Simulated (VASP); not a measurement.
# Cr2O3 (R-3c) in VASP: relaxation of shape and atoms at fixed volume with PBE+U

Aim: the relaxation of shape and atoms at fixed volume of Cr2O3 with PBE+U.

Program: VASP 6.6.1. These are calculated values, not measurements. Logs are shortened: lines on timing, memory, paths and dates and some standing lists are left out, and cuts for length are marked.

### Step 1. The cell of the first run

It takes space group R-3c (No. 167, trigonal). The conventional cell has a = 5.075 Å, b = 5.075 Å, c = 13.846 Å, α = 90.00°, β = 90.00°, γ = 120.00°. Cr (site symmetry 3) has 6 O at 2.01 to 2.05 Å and 1 Cr at 2.72 Å within 2.8 Å. O (site symmetry 2) has 4 Cr at 2.01 to 2.05 Å and 12 O at 2.66 to 3.07 Å within 3.1 Å.

### Step 2. Relaxation of shape and atoms at fixed volume, PBE+U, collinear spin, antiferromagnetic start (10.29 Å³/atom)

Input file INCAR:

```
PREC     = Accurate       # precision mode
ENCUT    = 600            # plane-wave cutoff, eV
EDIFF    = 1E-6           # SCF threshold, eV
ISMEAR   = 0              # smearing method
SIGMA    = 0.05           # smearing width, eV
LREAL    = F              # projectors in reciprocal space
LASPH    = T              # aspherical terms in the spheres
NELM     = 150            # most SCF steps
ALGO     = Normal         # electronic algorithm
ISIF     = 4              # what is computed and relaxed
LWAVE    = F              # write WAVECAR
LCHARG   = F              # write CHGCAR
ISPIN    = 2              # spin polarisation
MAGMOM   = 2.74 -2.74 -2.74 2.74 0 0 0 0 0 0 # initial moments
LORBIT   = 11             # projections on sites
LMAXMIX  = 4              # l up to which the mixer works
LDAU     = T              # DFT+U
LDAUTYPE = 2            
LDAUL    = 2 -1           # shell
LDAUU    = 3.7 0          # U, eV
LDAUJ    = 0 0          
LDAUPRINT= 1            
GGA      = PE             # functional
IBRION   = 2              # ionic algorithm
NSW      = 60             # ionic steps
EDIFFG   = -0.01          # ionic threshold
```

Input file KPOINTS:

```
regular mesh
0
Gamma
  4 4 4
```

Input file POSCAR:

```
Cr2O3
1.0
    2.5375476556      1.4650538220      4.6153370730
   -2.5375476556      1.4650538220      4.6153370730
    0.0000000000     -2.9301076441      4.6153370730
Cr O
4 6
Direct
    0.3481943529      0.3481943529      0.3481943529
    0.1518056470      0.1518056470      0.1518056470
    0.6518056470      0.6518056470      0.6518056470
    0.8481943529      0.8481943529      0.8481943529
    0.5531213384      0.9468786604      0.2500000013
    0.2500000013      0.5531213384      0.9468786604
    0.9468786604      0.2500000013      0.5531213384
    0.4468786604      0.0531213384      0.7500000013
    0.7500000013      0.4468786604      0.0531213384
    0.0531213384      0.7500000013      0.4468786604
```

Potentials or basis: VASP PAW PBE potentials, release 64 (Cr_pv, O).

Started as:

```sh
$ cat potpaw_PBE.64/Cr_pv/POTCAR potpaw_PBE.64/O/POTCAR > POTCAR
$ mpirun -np 1 vasp_std > vasp.out
```

OUTCAR:

```text
PREC = Accurate
   ENCUT = 600
   EDIFF = 1E-6
   ISMEAR = 0
   LREAL = F
   LASPH = T
   NELM = 150
   ISIF = 4
   ISPIN = 2
   LORBIT = 11
   GGA = PE
   IBRION = 2
   NSW = 60
   EDIFFG = -0.01

 ion  position               nearest neighbor table
   1  0.348  0.348  0.348-   9 2.01   8 2.01  10 2.01   7 2.05   5 2.05   6 2.05   2 2.72   3 2.96
                             3 2.96   3 2.96
   2  0.152  0.152  0.152-  10 2.01   8 2.01   9 2.01   6 2.05   5 2.05   7 2.05   1 2.72   4 2.96
                             4 2.96   4 2.96
   3  0.652  0.652  0.652-   6 2.01   5 2.01   7 2.01  10 2.05   8 2.05   9 2.05   4 2.72   1 2.96
                             1 2.96   1 2.96
   4  0.848  0.848  0.848-   7 2.01   5 2.01   6 2.01   9 2.05   8 2.05  10 2.05   3 2.72   2 2.96
                             2 2.96   2 2.96
   5  0.553  0.947  0.250-   3 2.01   4 2.01   1 2.05   2 2.05
   6  0.250  0.553  0.947-   3 2.01   4 2.01   1 2.05   2 2.05
   7  0.947  0.250  0.553-   3 2.01   4 2.01   1 2.05   2 2.05
   8  0.447  0.053  0.750-   2 2.01   1 2.01   4 2.05   3 2.05
   9  0.750  0.447  0.053-   2 2.01   1 2.01   4 2.05   3 2.05
  10  0.053  0.750  0.447-   2 2.01   1 2.01   4 2.05   3 2.05

  LATTYP: Found a trigonal (rhomboedric) cell.
 ALAT       =     5.4668882468
 COS(alpha) =     0.5690984885

  Lattice vectors:

 A1 = (   2.5375476556,   1.4650538220,   4.6153370730)
 A2 = (  -2.5375476556,   1.4650538220,   4.6153370730)
 A3 = (   0.0000000000,  -2.9301076441,   4.6153370730)

Analysis of symmetry for initial positions (statically):
=====================================================================
 Subroutine PRICEL returns:
 Original cell was already a primitive cell.

 Routine SETGRP: Setting up the symmetry group for a
 trigonal (rhombohedral) supercell.

 Subroutine GETGRP returns: Found 12 space group operations
 (whereof  6 operations were pure point group operations)
 out of a pool of 12 trial point group operations.

The static configuration has the point symmetry S_6 .
 The point group associated with its full space group is D_3d.

Analysis of symmetry for dynamics (positions and initial velocities):
=====================================================================
 Subroutine PRICEL returns:
 Original cell was already a primitive cell.

 Routine SETGRP: Setting up the symmetry group for a
 trigonal (rhombohedral) supercell.

 Subroutine GETGRP returns: Found 12 space group operations
 (whereof  6 operations were pure point group operations)
 out of a pool of 12 trial point group operations.

The dynamic configuration has the point symmetry S_6 .
 The point group associated with its full space group is D_3d.

Analysis of structural, dynamic, and magnetic symmetry:
=====================================================================
[... 150 lines left out ...]
 conjugate gradient relaxation of ions
 spin polarized calculation
 Gauss-broadening in eV      SIGMA  =   0.05
  energy-cutoff  :      600.00
  volume of cell :      102.95
 maximum number of plane-waves:      3452
 NGX is ok and might be reduce to    48

--------------------------------------- Ionic step        1  -------------------------------------------

 number of electron      83.9999998 magnetization      -0.0000000

 Free energy of the ion-electron system (eV)
  ---------------------------------------------------
  ext. energy  EPLUGINS =         0.00000000
  ---------------------------------------------------
  free energy    TOTEN  =       -79.26080030 eV

  energy without entropy =      -79.26080030  energy(sigma->0) =      -79.26080030

------------------------ aborting loop because EDIFF is reached ----------------------------------------

  FORCE on cell =-STRESS in cart. coord.  units (eV):
  Direction    XX          YY          ZZ          XY          YZ          ZX
  --------------------------------------------------------------------------------------
  -------------------------------------------------------------------------------------
  Total       -0.7427978     -0.7427978     -0.5805983      0.0000000      0.0000000      0.0000000
  in kB      -11.5600239    -11.5600239     -9.0357429      0.0000000      0.0000000      0.0000000
  external PRESSURE =     -10.7185969 kB  Pullay stress =       0.0000000 kB
[... 251 lines left out ...]
--------------------------------------- Ionic step        4  -------------------------------------------

 number of electron      83.9999997 magnetization      -0.0000000

 Free energy of the ion-electron system (eV)
  ---------------------------------------------------
  ext. energy  EPLUGINS =         0.00000000
  ---------------------------------------------------
  free energy    TOTEN  =       -79.26109377 eV

  energy without entropy =      -79.26109377  energy(sigma->0) =      -79.26109377

 E-fermi :   5.0554     XC(G=0): -11.7126

 val. band max:        4.7759121163   @ k =   0.2500   0.0000   0.0000
 cond. band min:       7.8816265991   @ k =   0.5000   0.5000   0.0000
 fundamental gap:      3.1057144828
 Fermi energy:         5.0554093855

 spin component 1

 k-point     1 :       0.0000    0.0000    0.0000
  band No.  band energies     occupation
      1     -38.5723      1.00000
      2     -38.5723      1.00000
      3     -38.5625      1.00000
      4     -38.5614      1.00000
      5     -38.5614      1.00000
      6     -38.5481      1.00000
[... 678 lines left out ...]
     49      10.0946      0.00000
     50      10.0946      0.00000
 Fermi energy:         5.0554093855

 spin component 2

 k-point     1 :       0.0000    0.0000    0.0000
  band No.  band energies     occupation
      1     -38.5723      1.00000
      2     -38.5723      1.00000
      3     -38.5625      1.00000
      4     -38.5614      1.00000
      5     -38.5614      1.00000
      6     -38.5481      1.00000
[... 715 lines left out ...]
  FREE ENERGIE OF THE ION-ELECTRON SYSTEM (eV)
  ---------------------------------------------------
  free  energy   TOTEN  =       -79.2610937678 eV

  energy  without entropy=      -79.2610937678  energy(sigma->0) =      -79.26109377

 reached required accuracy - stopping structural energy minimisation

 total charge

# of ion       s       p       d       tot
------------------------------------------
    1        0.286   6.320   3.945  10.551
    2        0.286   6.320   3.945  10.551
    3        0.286   6.320   3.945  10.551
    4        0.286   6.320   3.945  10.551
    5        1.550   3.500   0.000   5.050
    6        1.550   3.500   0.000   5.050
    7        1.550   3.500   0.000   5.050
    8        1.550   3.500   0.000   5.050
    9        1.550   3.500   0.000   5.050
   10        1.550   3.500   0.000   5.050
--------------------------------------------------
tot         10.447  46.279  15.782  72.508

 magnetization (x)

# of ion       s       p       d       tot
------------------------------------------
    1        0.021   0.029   2.872   2.922
    2       -0.021  -0.029  -2.872  -2.922
    3       -0.021  -0.029  -2.872  -2.922
    4        0.021   0.029   2.872   2.922
    5        0.000   0.000   0.000   0.000
    6        0.000   0.000   0.000   0.000
    7        0.000   0.000   0.000   0.000
    8        0.000   0.000   0.000   0.000
    9        0.000   0.000   0.000   0.000
   10        0.000   0.000   0.000   0.000
--------------------------------------------------
tot          0.000   0.000   0.000   0.000
```

OSZICAR:

```text
N       E                     dE             d eps       ncg     rms          rms(c)
DAV:   1     0.128423494056E+04    0.12842E+04   -0.50525E+04  2632   0.212E+03
DAV:   2     0.111774458729E+03   -0.11725E+04   -0.11328E+04  2622   0.610E+02
[... 32 lines left out ...]
DAV:   1    -0.792601698838E+02    0.86171E-03   -0.55629E-02  3498   0.337E+00    0.146E-01
DAV:   2    -0.792610685261E+02   -0.89864E-03   -0.88949E-03  2744   0.583E-01    0.813E-02
DAV:   3    -0.792611046318E+02   -0.36106E-04   -0.27444E-04  3376   0.110E-01    0.440E-02
DAV:   4    -0.792610933266E+02    0.11305E-04   -0.20007E-05  4052   0.424E-02    0.278E-02
DAV:   5    -0.792610934997E+02   -0.17308E-06   -0.11544E-05  3960   0.266E-02    0.191E-02
DAV:   6    -0.792610937678E+02   -0.26805E-06   -0.15089E-06  1668   0.121E-02
   4 F= -.79261094E+02 E0= -.79261094E+02  d E =-.614041E-04  mag=    -0.0000
```

CONTCAR:

```text
Cr2O3
   1.00000000000000
     2.5359231762089527    1.4641159283868639    4.6212520166657516
    -2.5359231762089527    1.4641159283868639    4.6212520166657516
     0.0000000000000000   -2.9282318568726486    4.6212520166654301
  Cr              O
     4     6
Direct
     0.3480709613785440    0.3480709613785440    0.3480709613785440
     0.1519290385214613    0.1519290385214613    0.1519290385214613
     0.6519290385214612    0.6519290385214612    0.6519290385214612
     0.8480709613785441    0.8480709613785441    0.8480709613785441
     0.5535826871866989    0.9464173116133010    0.2500000013000019
     0.2500000013000019    0.5535826871866989    0.9464173116133010
     0.9464173116133010    0.2500000013000019    0.5535826871866989
     0.4464173116133009    0.0535826871866990    0.7500000013000019
     0.7500000013000019    0.4464173116133009    0.0535826871866990
     0.0535826871866990    0.7500000013000019    0.4464173116133009

  0.00000000E+00  0.00000000E+00  0.00000000E+00
  0.00000000E+00  0.00000000E+00  0.00000000E+00
  0.00000000E+00  0.00000000E+00  0.00000000E+00
  0.00000000E+00  0.00000000E+00  0.00000000E+00
  0.00000000E+00  0.00000000E+00  0.00000000E+00
  0.00000000E+00  0.00000000E+00  0.00000000E+00
  0.00000000E+00  0.00000000E+00  0.00000000E+00
  0.00000000E+00  0.00000000E+00  0.00000000E+00
  0.00000000E+00  0.00000000E+00  0.00000000E+00
  0.00000000E+00  0.00000000E+00  0.00000000E+00
```

Run time: 22 min. Hardware: 1 thread of Oxide Virtual Turin-like, shared host; peak memory 0.42 GiB.

Results:

```yaml
Free_energy: -79.2611 eV
Energy_gained_by_relaxing: 0.0 meV/atom
Ionic_steps: 4
Pressure_after_relaxing: -1.1 GPa
Band_gap_on_the_k_mesh: 3.11 eV (least direct gap 3.11 eV)
Net_moment: 0.00 μB per cell
Site_moments: Cr +2.92, -2.92 (each value once); O +0.00 μB
Valence_electrons_inside_the_program's_atomic_spheres: Cr 10.55; O 5.05
```

Forces in eV/Å, atoms in the order of the input:
```
Cr   0.000  0.000 -0.001
Cr   0.000  0.000  0.001
Cr   0.000  0.000  0.001
Cr   0.000  0.000 -0.001
O   -0.003  0.000  0.000
O    0.001 -0.002  0.000
O    0.001  0.002  0.000
O    0.003  0.000  0.000
O   -0.001  0.002  0.000
O   -0.001 -0.002  0.000
```

The path:
```tsv
step	energy change (eV)	largest force (eV/Å)	pressure (GPa)	volume (Å³)
1	0.0000	0.0244	-1.07	102.95
2	-0.0002	0.0140	-1.11	102.95
3	-0.0002	0.0208	-1.13	102.95
4	-0.0003	0.0027	-1.12	102.95
```

Final structure:
```
Cr O
1.0
     2.53592    1.46412    4.62125
    -2.53592    1.46412    4.62125
     0.00000   -2.92823    4.62125
Cr O
4 6
Cartesian
  0.0000 0.0000 4.8256
  0.0000 0.0000 2.1063
  0.0000 0.0000 9.0382
  0.0000 0.0000 11.7574
  -0.9962 1.4641 8.0872
  -0.7699 -1.5948 8.0872
  1.7661 0.1307 8.0872
  0.9962 -1.4641 5.7766
  0.7699 1.5948 5.7766
  -1.7661 -0.1307 5.7766
```

Levels at points of the mesh, in eV from the valence-band top:
Spin up:
| k point | band 40 | band 41 | band 42 | band 43 | band 44 | band 45 |
| --- | --- | --- | --- | --- | --- | --- |
| (0.00, 0.00, 0.00) | -0.29 | -0.29 | -0.26 | 3.25 | 3.25 | 4.58 |
| (0.50, 0.00, 0.00) | -0.43 | -0.09 | -0.09 | 3.69 | 3.69 | 4.02 |
| (0.50, 0.50, 0.00) | -0.47 | -0.18 | -0.01 | 3.11 | 3.52 | 3.67 |
| (0.50, 0.50, 0.50) | -0.46 | -0.46 | -0.46 | 3.66 | 3.66 | 3.66 |
Spin down:
```csv
k point,band 39,band 40,band 41,band 42,band 43,band 44,band 45,band 46
"(0.00, 0.00, 0.00)",-0.41,-0.29,-0.29,-0.26,3.25,3.25,4.58,4.58
"(0.50, 0.00, 0.00)",-0.43,-0.43,-0.09,-0.09,3.69,3.69,4.02,4.02
"(0.50, 0.50, 0.00)",-0.60,-0.47,-0.18,-0.01,3.11,3.52,3.67,4.52
"(0.50, 0.50, 0.50)",-0.46,-0.46,-0.46,-0.46,3.66,3.66,3.66,3.66
```

Eigenvalues of the final occupation matrices:
| site | spin | trace | eigenvalues |
| --- | --- | --- | --- |
| site 1 d | 1 | 3.43 | 0.29 0.29 0.95 0.95 0.95 |
| site 1 d | 2 | 0.55 | 0.04 0.04 0.05 0.20 0.20 |
| site 2 d | 1 | 0.55 | 0.04 0.04 0.05 0.20 0.20 |
| site 2 d | 2 | 3.43 | 0.29 0.29 0.95 0.95 0.95 |
| site 3 d | 1 | 0.55 | 0.04 0.04 0.05 0.20 0.20 |
| site 3 d | 2 | 3.43 | 0.29 0.29 0.95 0.95 0.95 |
| site 4 d | 1 | 3.43 | 0.29 0.29 0.95 0.95 0.95 |
| site 4 d | 2 | 0.55 | 0.04 0.04 0.05 0.20 0.20 |

A k mesh can miss the band edges. The state reached can hang on the start; a lower one may exist.
